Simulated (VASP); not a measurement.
**In2SbAs: single point with r2SCAN**

In2SbAs:

```
As Sb In
1.0
     4.55786    0.00000    0.00000
    -2.27893    3.94723    0.00000
     0.00000    0.00000    7.50436
As Sb In
1 1 2
Direct
  0.66667 0.33333 0.00088
  0.33333 0.66667 0.49751
  0.66667 0.33333 0.64038
  0.33333 0.66667 0.11123
```

This cell differs from its parent crystal: volume changed by +6%.

```yaml
Program: VASP 6.6.1
Task: single point
Functional: r2SCAN
Potentials_or_basis: VASP PAW PBE potentials, release 64 (As, Sb, In_d)
Cutoff: 550 eV
k_mesh: 6 × 6 × 4
Occupations: fermi-dirac, width 0.02 eV
Spin: no spin polarisation
Dipole_correction: no
Further_INCAR_settings: ALGO = Normal; EDIFF = 1e-06; NBANDS = 26
```

* Pressure: -2.5 GPa
* Largest force: 0.079 eV/Å
* Band gap on the k mesh: zero (filled and empty bands touch)

Forces on the atoms (eV/Å):
```
As   0.000  0.000 -0.057
Sb   0.000  0.000  0.079
In   0.000  0.000 -0.035
In   0.000  0.000  0.013
```

Stress tensor (GPa, compression positive):
```
-2.49  0.00  0.00
 0.00 -2.49  0.00
 0.00  0.00 -2.57
```

Levels at points of the mesh, in eV from the Fermi level:
```
           k point  band 14  band 15  band 16  band 17  band 18  band 19  band 20  band 21  band 22  band 23
(0.00, 0.00, 0.00)    -1.29    -1.29    -0.82    -0.36     0.00     0.00     0.88     3.34     3.34     3.66
(0.50, 0.00, 0.00)    -5.05    -3.31    -2.36    -1.94    -1.03     1.29     1.89     3.44     4.25     4.92
(0.00, 0.00, 0.50)    -3.70    -1.12    -1.12    -0.28    -0.28     0.40     1.66     3.96     3.96     4.03
(0.50, 0.00, 0.50)    -5.60    -2.09    -2.03    -1.77    -1.47     1.02     1.30     2.81     3.02     5.81
```

It took 12 min on 1 thread of Intel Xeon 8259CL, on a shared host, peak memory 0.36 GiB.

Caveat: the PAW data sets were made with another functional, which shifts forces and pressure a little; spin-orbit coupling is left out, which moves the levels of the heavy elements.
